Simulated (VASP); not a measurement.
# GaAs (F-43m) in VASP: notebook

Runs on GaAs. Level: r2SCAN. Tasks: single point, relaxation of cell and atoms.

All numbers are computed with VASP 6.6.1; they aren't measurements. Logs are shortened: lines on timing, memory, paths and dates and some standing lists are left out, and cuts for length are marked.

## (1) The cell of the first run

It takes space group F-43m (No. 216, cubic). The conventional cell has a = 5.618 Å, b = 5.618 Å, c = 5.618 Å, α = 90.00°, β = 90.00°, γ = 90.00°. Ga (site symmetry -43m) has 4 As at 2.43 Å within 3.2 Å. As (site symmetry -43m) has 4 Ga at 2.43 Å within 3.2 Å.

## (2) Single point, r2SCAN

File POSCAR:

```
GaAs
1.0
    0.0000000000      2.8087681391      2.8087681391
    2.8087681391      0.0000000000      2.8087681391
    2.8087681391      2.8087681391      0.0000000000
Ga As
1 1
Direct
    0.0000000000      0.0000000000      0.0000000000
    0.7500000000      0.7500000000      0.7500000000
```

File INCAR.step1:

```
SYSTEM = GaAs
PREC = Accurate
ENCUT = 550
ISMEAR = 0
SIGMA = 0.01
LREAL = .FALSE.
LASPH = .TRUE.
NELM = 120
NBANDS = 16
GGA = PE
ALGO = Normal
EDIFF = 1E-5
LWAVE = .TRUE.
LCHARG = .FALSE.
GGA_COMPAT = .FALSE.
```

File INCAR.step2:

```
SYSTEM = GaAs
PREC = Accurate
ENCUT = 550
EDIFF = 1E-6
ISMEAR = 0
SIGMA = 0.01
LREAL = .FALSE.
LASPH = .TRUE.
NELM = 120
ALGO = Normal
ISIF = 2
LWAVE = .FALSE.
LCHARG = .FALSE.
METAGGA = R2SCAN
LMIXTAU = .TRUE.
NBANDS = 16
ISTART = 1
GGA_COMPAT = .FALSE.
```

File KPOINTS:

```
regular mesh
0
G
  8 8 8
  0 0 0
```

Potentials or basis: VASP PAW PBE potentials, release 64 (Ga_d, As).

On the command line:

```bash
$ cat potpaw_PBE.64/Ga_d/POTCAR potpaw_PBE.64/As/POTCAR > POTCAR
$ cp INCAR.step1 INCAR
$ mpirun -np 1 vasp_std > vasp.out
$ cp INCAR.step2 INCAR
$ mpirun -np 1 vasp_std > vasp.out
```

OUTCAR:

```text
SYSTEM = GaAs
   PREC = Accurate
   ENCUT = 550
   EDIFF = 1E-6
   ISMEAR = 0
   LREAL = .FALSE.
   LASPH = .TRUE.
   NELM = 120
   ISIF = 2
   METAGGA = R2SCAN
   ISTART = 1

 ion  position               nearest neighbor table
   1  0.000  0.000  0.000-   2 2.43   2 2.43   2 2.43   2 2.43
   2  0.750  0.750  0.750-   1 2.43   1 2.43   1 2.43   1 2.43

  LATTYP: Found a face centered cubic cell.
 ALAT       =     5.6175362782

  Lattice vectors:

 A1 = (   0.0000000000,   2.8087681391,   2.8087681391)
 A2 = (   2.8087681391,   0.0000000000,   2.8087681391)
 A3 = (   2.8087681391,   2.8087681391,   0.0000000000)

Analysis of symmetry for initial positions (statically):
=====================================================================
 Subroutine PRICEL returns:
 Original cell was already a primitive cell.

 Routine SETGRP: Setting up the symmetry group for a
 face centered cubic supercell.

 Subroutine GETGRP returns: Found 24 space group operations
 (whereof 24 operations were pure point group operations)
 out of a pool of 48 trial point group operations.

The static configuration has the point symmetry T_d .

Analysis of symmetry for dynamics (positions and initial velocities):
=====================================================================
 Subroutine PRICEL returns:
 Original cell was already a primitive cell.

 Routine SETGRP: Setting up the symmetry group for a
 face centered cubic supercell.

 Subroutine GETGRP returns: Found 24 space group operations
 (whereof 24 operations were pure point group operations)
 out of a pool of 48 trial point group operations.

The dynamic configuration has the point symmetry T_d .

 Subroutine INISYM returns: Found 24 space group operations
 (whereof 24 operations are pure point group operations),
 and found     1 'primitive' translations

----------------------------------------------------------------------------------------

                                     Primitive cell

  volume of cell :      44.3177

  direct lattice vectors                    reciprocal lattice vectors
     0.000000000  2.808768139  2.808768139    -0.178013982  0.178013982  0.178013982
     2.808768139  0.000000000  2.808768139     0.178013982 -0.178013982  0.178013982
     2.808768139  2.808768139  0.000000000     0.178013982  0.178013982 -0.178013982

  length of vectors
     3.972197996  3.972197996  3.972197996     0.308329261  0.308329261  0.308329261

  position of ions in fractional coordinates (direct lattice)
     0.000000000  0.000000000  0.000000000
     0.750000000  0.750000000  0.750000000

  ion indices of the primitive-cell ions
   primitive index   ion index
                 1           1
                 2           2

----------------------------------------------------------------------------------------

 KPOINTS: regular mesh

Automatic generation of k-mesh.
 Grid dimensions read from file:
 generate k-points for:    8    8    8

 Generating k-lattice:

  Cartesian coordinates                     Fractional coordinates (reciprocal lattice)
    -0.022251748  0.022251748  0.022251748     0.125000000  0.000000000  0.000000000
     0.022251748 -0.022251748  0.022251748     0.000000000  0.125000000  0.000000000
     0.022251748  0.022251748 -0.022251748     0.000000000  0.000000000  0.125000000

  Length of vectors
     0.038541158  0.038541158  0.038541158

  Shift w.r.t. Gamma in fractional coordinates (k-lattice)
     0.000000000  0.000000000  0.000000000

 Subroutine IBZKPT returns following result:
 ===========================================

 Found     29 irreducible k-points:

 Following reciprocal coordinates:
            Coordinates               Weight
  0.000000  0.000000  0.000000      1.000000
  0.125000  0.000000  0.000000      8.000000
  0.250000  0.000000  0.000000      8.000000
  0.375000  0.000000  0.000000      8.000000
  0.500000  0.000000  0.000000      4.000000
  0.125000  0.125000  0.000000      6.000000
[... 16 lines left out ...]
  0.500000  0.250000  0.125000     48.000000
 -0.375000  0.250000  0.125000     24.000000
 [... further k-points ...]
   k-points           NKPTS =     29   k-points in BZ     NKDIM =     29   number of bands    NBANDS=     16
   number of dos      NEDOS =    301   number of ions     NIONS =      2
   total plane-waves  NPLWV =  27000
   dimension x,y,z NGX =    30 NGY =   30 NGZ =   30
   dimension x,y,z NGXF=    60 NGYF=   60 NGZF=   60
   ions per type =               1   1
   NGX,Y,Z   is equivalent  to a cutoff of  12.56, 12.56, 12.56 a.u.
   NGXF,Y,Z  is equivalent  to a cutoff of  25.11, 25.11, 25.11 a.u.
 SYSTEM =  GaAs
   PREC   = accura    normal or accurate (medium, high low for compatibility)
   ISTART =      1    job   : 0-new  1-cont  2-samecut
   ICHARG =      0    charge: 1-file 2-atom 10-const
   ISPIN  =      1    spin polarized calculation?
   LNONCOLLINEAR =      F non collinear calculations
   LSORBIT =      F    spin-orbit coupling
   LASPH  =      T    aspherical Exc in radial PAW
   ENCUT  =  550.0 eV  40.42 Ry    6.36 a.u.   7.60  7.60  7.60*2*pi/ulx,y,z
   NELM   =    120;   NELMIN=  2; NELMDL=  0     # of ELM steps
   EDIFF  = 0.1E-05   stopping-criterion for ELM
   LREAL  =      F    real-space projection
   EDIFFG = 0.1E-04   stopping-criterion for IOM
   NSW    =      0    number of steps for IOM
   IBRION =     -1    ionic relax: 0-MD 1-quasi-New 2-CG
   NFREE  =      0    steps in history (QN), initial steepest desc. (CG)
   ISIF   =      2    stress and relaxation
   ISYM   =      2    0-nonsym 1-usesym 2-fastsym
   POTIM  = 0.5000    time-step for ionic-motion
   TEBEG  =    0.0;   TEEND  =   0.0 temperature during run
   PSTRESS=    0.0 pullay stress
   NELECT =      18.0000    total number of electrons
   NUPDOWN=      -1.0000    fix difference up-down
   EMIN   =  10.00;   EMAX   =-10.00  energy-range for DOS
   EFERMI =   0.00;   METHOD = LEGACY
   ISMEAR =     0;   SIGMA  =   0.01  broadening in eV -4-tet -1-fermi 0-gaus
   EFERMI_NEDOS =   21; number of points for ismear=-14 and -15
   IALGO  =     38    algorithm
   IMIX   =      4    mixing-type and parameters
     AMIX     =   0.40;   BMIX     =  1.00
     AMIX_MAG =   1.60;   BMIX_MAG =  1.00
  volume/ion in A,a.u.               =      22.16       149.54
  Fermi-wavevector in a.u.,A,eV,Ry     =   1.212383  2.291071 19.998824  1.469872
  Thomas-Fermi vector in A             =   2.347869
   LORBIT       =      0    0 simple, 1 ext, 2 COOP (PROOUT), +10 PAW based schemes
   METAGGA = R2SCAN    functional components
   LHFCALC =     F    Hartree Fock is set to
   AEXX    =    0.0000 exact exchange contribution
   IVDW    =     0    specifies the selected vdW correction
   LEPSILON=     F    determine dielectric tensor
   LRPA    =     F    only Hartree local field effects (RPA)
 non-spin polarized calculation
 Gauss-broadening in eV      SIGMA  =   0.01
  energy-cutoff  :      550.00
  volume of cell :       44.32
 maximum number of plane-waves:      1316
   NGX = 15   NGY = 15   NGZ = 15

 number of electron      18.0000009 magnetization

 Free energy of the ion-electron system (eV)
  ---------------------------------------------------
  ext. energy  EPLUGINS =         0.00000000
  ---------------------------------------------------
  free energy    TOTEN  =       -27.04533421 eV

  energy without entropy =      -27.04533421  energy(sigma->0) =      -27.04533421

 E-fermi :   3.9603     XC(G=0): -10.3482

 val. band max:        3.8634896871   @ k =   0.0000   0.0000   0.0000
 cond. band min:       5.0158379359   @ k =   0.0000   0.0000   0.0000
 fundamental gap:      1.1523482488
 Fermi energy:         3.9602789450

 k-point     1 :       0.0000    0.0000    0.0000
  band No.  band energies     occupation
      1     -11.4070      2.00000
      2     -11.4070      2.00000
      3     -11.4070      2.00000
      4     -11.3123      2.00000
      5     -11.3123      2.00000
      6      -9.4919      2.00000
[... 8 lines left out ...]
     15      14.5408      0.00000
     16      14.5408      0.00000

 k-point     2 :       0.1250    0.0000    0.0000
  band No.  band energies     occupation
      1     -11.4241      2.00000
      2     -11.4030      2.00000
      3     -11.4030      2.00000
      4     -11.3125      2.00000
      5     -11.3125      2.00000
      6      -9.2936      2.00000
[... 8 lines left out ...]
     15      13.6835      0.00000
     16      13.6835      0.00000

 k-point     3 :       0.2500    0.0000    0.0000
  band No.  band energies     occupation
      1     -11.4601      2.00000
      2     -11.3941      2.00000
      3     -11.3941      2.00000
      4     -11.3119      2.00000
      5     -11.3119      2.00000
      6      -8.7416      2.00000
[... 8 lines left out ...]
     15      13.4472      0.00000
     16      13.5130      0.00000

 k-point     4 :       0.3750    0.0000    0.0000
  band No.  band energies     occupation
      1     -11.4911      2.00000
      2     -11.3868      2.00000
      3     -11.3868      2.00000
      4     -11.3097      2.00000
      5     -11.3097      2.00000
      6      -8.0016      2.00000
[... 8 lines left out ...]
     15      14.7061      0.00000
     16      14.7061      0.00000

 k-point     5 :       0.5000    0.0000    0.0000
  band No.  band energies     occupation
      1     -11.5029      2.00000
      2     -11.3844      2.00000
      3     -11.3844      2.00000
      4     -11.3082      2.00000
      5     -11.3082      2.00000
      6      -7.5770      2.00000
[... 8 lines left out ...]
     15      16.5253      0.00000
     16      16.5253      0.00000

 k-point     6 :       0.1250    0.1250    0.0000
  band No.  band energies     occupation
      1     -11.4332      2.00000
      2     -11.3991      2.00000
      3     -11.3991      2.00000
      4     -11.3156      2.00000
      5     -11.3102      2.00000
      6      -9.2278      2.00000
[... 8 lines left out ...]
     15      13.5075      0.00000
     16      14.8078      0.00000

 k-point     7 :       0.2500    0.1250    0.0000
  band No.  band energies     occupation
      1     -11.4616      2.00000
      2     -11.3916      2.00000
      3     -11.3899      2.00000
      4     -11.3183      2.00000
      5     -11.3083      2.00000
      6      -8.7925      2.00000
[... 8 lines left out ...]
     15      14.6580      0.00000
     16      14.7298      0.00000

 k-point     8 :       0.3750    0.1250    0.0000
  band No.  band energies     occupation
      1     -11.4901      2.00000
      2     -11.3851      2.00000
      3     -11.3818      2.00000
      4     -11.3174      2.00000
      5     -11.3067      2.00000
      6      -8.0975      2.00000
[... 8 lines left out ...]
     15      14.7781      0.00000
     16      15.5483      0.00000

 k-point     9 :       0.5000    0.1250    0.0000
  band No.  band energies     occupation
      1     -11.5054      2.00000
      2     -11.3818      2.00000
      3     -11.3789      2.00000
      4     -11.3132      2.00000
      5     -11.3072      2.00000
      6      -7.4981      2.00000
[... 8 lines left out ...]
     15      16.0944      0.00000
     16      16.5109      0.00000
[... 172 lines left out ...]
 k-point    19 :       0.5000    0.3750    0.0000
  band No.  band energies     occupation
      1     -11.5306      2.00000
      2     -11.3579      2.00000
      3     -11.3549      2.00000
      4     -11.3361      2.00000
      5     -11.3000      2.00000
      6      -6.9489      2.00000
[... 8 lines left out ...]
     15      17.0844      0.00000
     16      17.6913      0.00000

 k-point    20 :      -0.3750    0.3750    0.0000
  band No.  band energies     occupation
      1     -11.5254      2.00000
      2     -11.3655      2.00000
      3     -11.3584      2.00000
      4     -11.3283      2.00000
      5     -11.3046      2.00000
      6      -6.8139      2.00000
[... 8 lines left out ...]
     15      15.0442      0.00000
     16      19.1765      0.00000

 k-point    21 :       0.5000    0.5000    0.0000
  band No.  band energies     occupation
      1     -11.5375      2.00000
      2     -11.3506      2.00000
      3     -11.3506      2.00000
      4     -11.3416      2.00000
      5     -11.2976      2.00000
      6      -6.7750      2.00000
[... 8 lines left out ...]
     15      17.9531      0.00000
     16      18.0018      0.00000

 k-point    22 :       0.3750    0.2500    0.1250
  band No.  band energies     occupation
      1     -11.4861      2.00000
      2     -11.3834      2.00000
      3     -11.3802      2.00000
      4     -11.3214      2.00000
      5     -11.3065      2.00000
      6      -8.2779      2.00000
[... 8 lines left out ...]
     15      15.5373      0.00000
     16      16.1177      0.00000

 k-point    23 :       0.5000    0.2500    0.1250
  band No.  band energies     occupation
      1     -11.5053      2.00000
      2     -11.3787      2.00000
      3     -11.3725      2.00000
      4     -11.3200      2.00000
      5     -11.3069      2.00000
      6      -7.5928      2.00000
[... 8 lines left out ...]
     15      15.4657      0.00000
     16      16.9657      0.00000

 k-point    24 :      -0.3750    0.2500    0.1250
  band No.  band energies     occupation
      1     -11.5125      2.00000
      2     -11.3776      2.00000
      3     -11.3696      2.00000
      4     -11.3173      2.00000
      5     -11.3084      2.00000
      6      -7.2070      2.00000
[... 8 lines left out ...]
     15      16.2361      0.00000
     16      16.8721      0.00000

 [... further k-points ...]

------------------------ aborting loop because EDIFF is reached ----------------------------------------

  FORCE on cell =-STRESS in cart. coord.  units (eV):
  Direction    XX          YY          ZZ          XY          YZ          ZX
  --------------------------------------------------------------------------------------
  -------------------------------------------------------------------------------------
  Total        0.5830333      0.5830333      0.5830333     -0.0000000      0.0000000     -0.0000000
  in kB       21.0778467     21.0778467     21.0778467     -0.0000000      0.0000000     -0.0000000
  external PRESSURE =      21.0778467 kB  Pullay stress =       0.0000000 kB

 VOLUME and BASIS-vectors are now :
 -----------------------------------------------------------------------------
  energy-cutoff  :      550.00
  volume of cell :       44.32
      direct lattice vectors                 reciprocal lattice vectors
     0.000000000  2.808768139  2.808768139    -0.178013982  0.178013982  0.178013982
     2.808768139  0.000000000  2.808768139     0.178013982 -0.178013982  0.178013982
     2.808768139  2.808768139  0.000000000     0.178013982  0.178013982 -0.178013982

 POSITION                                       TOTAL-FORCE (eV/Angst)
 -----------------------------------------------------------------------------------
      0.00000      0.00000      0.00000        -0.000000      0.000000     -0.000000
      4.21315      4.21315      4.21315         0.000000     -0.000000      0.000000
 -----------------------------------------------------------------------------------
    total drift:                                0.000002      0.000002      0.000003

  FREE ENERGIE OF THE ION-ELECTRON SYSTEM (eV)
  ---------------------------------------------------
  free  energy   TOTEN  =       -27.0453342054 eV

  energy  without entropy=      -27.0453342054  energy(sigma->0) =      -27.04533421
```

It took 1.7 min on 1 thread of Intel Xeon (Emerald Rapids), shared host; peak memory 0.18 GiB.

What came out:

```yaml
Free_energy: -27.0453 eV
Pressure: 2.1 GPa
Band_gap_on_the_k_mesh: 1.15 eV
```

Caveat: the PAW data sets were made with another functional, which shifts forces and pressure a little. A k mesh can miss the band edges.

(Part 1 of 2 ends here.)
